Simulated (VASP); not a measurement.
# Ag (Fm-3m) in VASP: further runs, part 3 of 3

VASP 6.6.1. Earlier steps stand in the parts before.

**5. Single point, PBE**

INCAR reads:

```
SYSTEM = Ag
PREC = Accurate
ENCUT = 500
EDIFF = 1E-6
ISMEAR = 0
SIGMA = 0.1
LREAL = .False.
LASPH = .True.
NELM = 120
ALGO = Normal
ISIF = 2
LWAVE = .False.
LCHARG = .True.
GGA = PE
LELF = .True.
LVHAR = .True.
ISYM = 0
NBANDS = 12
GGA_COMPAT = .False.
```

KPOINTS reads:

```
regular mesh
0
Gamma
  12 12 14
  0 0 0
```

POSCAR reads:

```
Ag
1.0
    2.9324980985      0.0000000000      0.0000000000
   -1.4662490492      2.5396178498      0.0000000000
    1.4662490492      0.8465392833      2.3943746710
Ag
1
Direct
    0.0000000000      0.0000000000      0.0000000000
```

Potentials or basis: VASP PAW PBE potentials, release 64 (Ag).

The run is started by

```
$ cat potpaw_PBE.64/Ag/POTCAR > POTCAR
$ mpirun -np 1 vasp_std > vasp.out
```

OUTCAR:

```text
SYSTEM = Ag
   PREC = Accurate
   ENCUT = 500
   EDIFF = 1E-6
   ISMEAR = 0
   LREAL = .False.
   LASPH = .True.
   NELM = 120
   ISIF = 2
   GGA = PE
   ISYM = 0

 ion  position               nearest neighbor table
   1  0.000  0.000  0.000-

IMPORTANT INFORMATION: All symmetrisations will be switched off!
NOSYMM: (Re-)initialisation of all symmetry stuff for point group C_1.

----------------------------------------------------------------------------------------

                                     Primitive cell

  volume of cell :      17.8319

  direct lattice vectors                    reciprocal lattice vectors
     2.932498098  0.000000000  0.000000000     0.341006189  0.196880015 -0.278430387
    -1.466249049  2.539617850  0.000000000     0.000000000  0.393760030 -0.139215194
     1.466249049  0.846539283  2.394374671     0.000000000  0.000000000  0.417645581

  length of vectors
     2.932498098  2.932498098  2.932498098     0.482255577  0.417645581  0.417645581

  position of ions in fractional coordinates (direct lattice)
     0.000000000  0.000000000  0.000000000

  ion indices of the primitive-cell ions
   primitive index   ion index
                 1           1

----------------------------------------------------------------------------------------

 KPOINTS: regular mesh

Automatic generation of k-mesh.
 Grid dimensions read from file:
 generate k-points for:   12   12   14

 Generating k-lattice:

  Cartesian coordinates                     Fractional coordinates (reciprocal lattice)
     0.028417182  0.016406668 -0.023202532     0.083333333  0.000000000  0.000000000
     0.000000000  0.032813336 -0.011601266     0.000000000  0.083333333 -0.000000000
     0.000000000  0.000000000  0.029831827     0.000000000  0.000000000  0.071428571

  Length of vectors
     0.040187965  0.034803798  0.029831827

  Shift w.r.t. Gamma in fractional coordinates (k-lattice)
[... 95 lines left out ...]
  volume/ion in A,a.u.               =      17.83       120.34
  Fermi-wavevector in a.u.,A,eV,Ry     =   1.393605  2.633531 26.424344  1.942135
  Thomas-Fermi vector in A             =   2.517235
   LORBIT       =      0    0 simple, 1 ext, 2 COOP (PROOUT), +10 PAW based schemes
   GGA     = PE    functional components
   LHFCALC =     F    Hartree Fock is set to
   AEXX    =    0.0000 exact exchange contribution
   IVDW    =     0    specifies the selected vdW correction
   LEPSILON=     F    determine dielectric tensor
   LRPA    =     F    only Hartree local field effects (RPA)
 non-spin polarized calculation
 Gauss-broadening in eV      SIGMA  =   0.10
  energy-cutoff  :      500.00
  volume of cell :       17.83
 maximum number of plane-waves:       465
 NGX is ok and might be reduce to    24

 number of electron      11.0000000 magnetization

 Free energy of the ion-electron system (eV)
  ---------------------------------------------------
  ext. energy  EPLUGINS =         0.00000000
  ---------------------------------------------------
  free energy    TOTEN  =        -2.71665290 eV

  energy without entropy =       -2.71508071  energy(sigma->0) =       -2.71586681

 E-fermi :   7.8081     XC(G=0): -11.9442

 val. band max:        7.8005289957   @ k =   0.5000   0.0000   0.4286
 cond. band min:       7.8129094195   @ k =  -0.2500   0.1667   0.5000
 fundamental gap:      0.0123804238
 Fermi energy:         7.8080742097

 k-point     1 :       0.0000    0.0000    0.0000
  band No.  band energies     occupation
      1       0.3784      2.00000
      2       3.1712      2.00000
      3       3.1737      2.00000
      4       3.1764      2.00000
      5       4.1279      2.00000
      6       4.1289      2.00000
      7      23.7432      0.00000
      8      27.0542      0.00000
      9      27.0562      0.00000
     10      27.0583      0.00000
     11      31.7565      0.00000
     12      32.6194      0.00000
[... 331 lines left out ...]
 k-point    24 :       0.3333    0.1667   -0.0000
  band No.  band energies     occupation
      1       1.9586      2.00000
      2       2.1966      2.00000
      3       4.1913      2.00000
      4       4.3980      2.00000
      5       4.9501      2.00000
      6       9.0728      0.00000
      7      15.3894      0.00000
      8      16.6334      0.00000
      9      19.6183      0.00000
     10      24.2852      0.00000
     11      28.3179      0.00000
     12      35.4169      0.00000

 [... further k-points ...]
[... 5 lines left out ...]
  --------------------------------------------------------------------------------------
  -------------------------------------------------------------------------------------
  Total        0.0510981      0.0402984     -0.0974471      0.0093471      0.0224512      0.0388855
  in kB        4.5911016      3.6207611     -8.7555071      0.8398224      2.0172121      3.4938203
  external PRESSURE =      -0.1812148 kB  Pullay stress =       0.0000000 kB

 VOLUME and BASIS-vectors are now :
 -----------------------------------------------------------------------------
  energy-cutoff  :      500.00
  volume of cell :       17.83
      direct lattice vectors                 reciprocal lattice vectors
     2.932498098  0.000000000  0.000000000     0.341006189  0.196880015 -0.278430387
    -1.466249049  2.539617850  0.000000000     0.000000000  0.393760030 -0.139215194
     1.466249049  0.846539283  2.394374671     0.000000000  0.000000000  0.417645581

 POSITION                                       TOTAL-FORCE (eV/Angst)
 -----------------------------------------------------------------------------------
      0.00000      0.00000      0.00000        -0.000000      0.000000     -0.000000
 -----------------------------------------------------------------------------------
    total drift:                               -0.000000      0.000000     -0.000000

  FREE ENERGIE OF THE ION-ELECTRON SYSTEM (eV)
  ---------------------------------------------------
  free  energy   TOTEN  =        -2.7166529009 eV

  energy  without entropy=       -2.7150807112  energy(sigma->0) =       -2.71586681
```

OSZICAR:

```text
N       E                     dE             d eps       ncg     rms          rms(c)
DAV:   1     0.507978660401E+02    0.50798E+02   -0.53260E+03 24576   0.796E+02
DAV:   2    -0.218442518848E+01   -0.52982E+02   -0.50125E+02 28256   0.188E+02
DAV:   3    -0.295653517179E+01   -0.77211E+00   -0.77167E+00 28648   0.243E+01
DAV:   4    -0.295897448908E+01   -0.24393E-02   -0.24392E-02 27984   0.142E+00
DAV:   5    -0.295899477466E+01   -0.20286E-04   -0.20285E-04 28740   0.116E-01    0.465E+00
DAV:   6    -0.272558455274E+01    0.23341E+00   -0.94981E-01 26284   0.866E+00    0.309E+00
DAV:   7    -0.271916111892E+01    0.64234E-02   -0.72012E-03 28156   0.817E-01    0.177E+00
DAV:   8    -0.271663923008E+01    0.25219E-02   -0.70083E-04 27524   0.203E-01    0.775E-02
DAV:   9    -0.271664781734E+01   -0.85873E-05   -0.88276E-06 28540   0.223E-02    0.248E-02
DAV:  10    -0.271665323887E+01   -0.54215E-05   -0.40569E-06 27728   0.190E-02    0.457E-03
DAV:  11    -0.271665290087E+01    0.33801E-06   -0.78261E-08 14992   0.236E-03
   1 F= -.27166529E+01 E0= -.27158668E+01  d E =-.157219E-02
```

It took 1.9 min on 1 thread of Intel Xeon (Emerald Rapids), shared host; peak memory 0.31 GiB.

The run converged, but its numbers aren't listed here, since they failed a check.

**6. Overview**

```tsv
task	cell	k mesh	cutoff (eV)	smearing	gap on the mesh (eV)	pressure (GPa)
single point	a = 2.932 Å, angles 60.0°, 1 atom	18 × 18 × 18	520	gaussian 0.1 eV	none	-0.1
single point	a = 2.933 Å, angles 60.0°, 1 atom	20 × 20 × 20	520	fermi-dirac 0.15 eV	none	-0.1
relaxation of cell and atoms	relaxed from a = 2.932 Å, angles 60.0°, 1 atom	20 × 20 × 20	600	fermi-dirac 0.15 eV	none	0.0
```

Alike in all rows: level PBE; potentials or basis VASP PAW PBE potentials, release 64 (Ag); no spin polarisation.

Absolute energies hang on the potentials; compare differences alone.

The gap in the log of VASP goes by the Fermi energy; the results here count the filled bands.